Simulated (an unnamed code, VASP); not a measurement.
**One calculation of Sr, two programs**

```
Sr
1.0
    -4.15256    4.15256    3.62534
     4.15256   -4.15256    3.62534
     4.15256    4.15256   -3.62534
Sr
4
Direct
  0.15945 0.65945 0.81890
  0.84055 0.34055 0.18110
  0.65945 0.84055 0.50000
  0.34055 0.15945 0.50000
```

Alike in both runs: task single point; functional PBE; k mesh 8 × 8 × 8; occupations gaussian, width 0.1 eV; no spin polarisation.

```csv
,VASP,unnamed code
version,VASP 6.6.1,unnamed code
potentials or method,"VASP PAW PBE potentials, release 64 (Sr_sv)","scalar-relativistic, plane waves, PAW"
plane-wave cutoff (eV),520,420
valence electrons in the cell,40,40
```

VASP gave:

| Property | Result |
| --- | --- |
| gap on the k mesh at the Fermi level (eV) | none |
| pressure (GPa) | -0.2 |
| traceless stress, the component that is largest in VASP (GPa) | -0.51 |
| rms of the force components (eV/Å) | 0.200 |

**Question.** Which values does the unnamed code return?

**Answer.** gap on the k mesh at the Fermi level (eV): none; pressure (GPa): -0.3; traceless stress, the component that is largest in VASP (GPa): -0.51; rms of the force components (eV/Å): 0.199.

Atom by atom the forces differ by 0.001 eV/Å (rms over components). A gap of «none» marks a metal or a gap that the smearing closes.

How long it took:

|  | VASP | unnamed code |
| --- | --- | --- |
| wall time | not given | 8.9 s |
| run on | 1 core | 1 thread |
| processor | Intel Xeon Platinum 8488C (Sapphire Rapids) | not recorded |
| launch command | `mpirun -np 1 vasp_std > vasp.out` | `dft run input.yaml --threads 1 --pin off --max-ram 1331MiB --backend cpu --events-out ev --progress --plain --runs-dir out` |

Each time is that of a single run on a shared host, so it is rough. A time includes anything else that the run computed. The unnamed code was a development build. These times show the scale of the cost.
